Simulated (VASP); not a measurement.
Set up this calculation in VASP 6.6.1, as the native input.

| Quantity | Value |
| --- | --- |
| Task | single point |
| Functional | PBE |
| Potentials or basis | VASP PAW PBE potentials, release 64 (Na_pv, W_sv, F) |
| Cutoff | 600 eV |
| k mesh | 6 × 6 × 4 |
| Occupations | gaussian, width 0.1 eV |
| Spin | no spin polarisation |
| Dipole correction | no |
| Further INCAR settings | ALGO = Normal; EDIFF = 1e-06; NBANDS = 29 |

The structure of NaWF3 lies in POSCAR:

```
NaWF3
1.0
    4.0998500400      0.0000000000      0.0000000000
   -2.0499250200      3.5505742900      0.0000000000
    0.0000000000      0.0000000000      5.3786779300
Na W F
1 1 3
Direct
    0.0000000000      0.0000000000      0.5000000000
    0.0000000000      0.0000000000      0.0000000000
    0.5000000000      0.0000000000      0.5000000000
    0.0000000000      0.5000000000      0.5000000000
    0.5000000000      0.5000000000      0.5000000000
```

The cell was generated, and may not be a known phase.

The input as run:

INCAR

```
SYSTEM = NaWF3
PREC = Accurate
ENCUT = 600
EDIFF = 1E-6
ISMEAR = 0
SIGMA = 0.1
LREAL = .False.
LASPH = .True.
NELM = 120
ALGO = Normal
ISIF = 2
LWAVE = .False.
LCHARG = .False.
GGA = PE
NBANDS = 29
GGA_COMPAT = .False.
```

KPOINTS

```
regular mesh
0
Gamma
  6 6 4
  0 0 0
```

Potentials or basis: VASP PAW PBE potentials, release 64 (Na_pv, W_sv, F).

The run is started by

```sh
$ cat potpaw_PBE.64/Na_pv/POTCAR potpaw_PBE.64/W_sv/POTCAR potpaw_PBE.64/F/POTCAR > POTCAR
$ mpirun -np 1 vasp_std > vasp.out
```

It gave:

```yaml
Pressure: 12.2 GPa
Band_gap_on_the_k_mesh: zero (bands 21 and 22 overlap by 0.39 eV)
```

Caveat: the stress differs along the axes, from 8 to 14 GPa; spin-orbit coupling is left out, which moves the levels of the heavy elements.

Wall time 3.7 min on 1 thread of Intel(R) Xeon(R) Processor (Emerald Rapids) (shared host), peak memory 0.26 GiB.
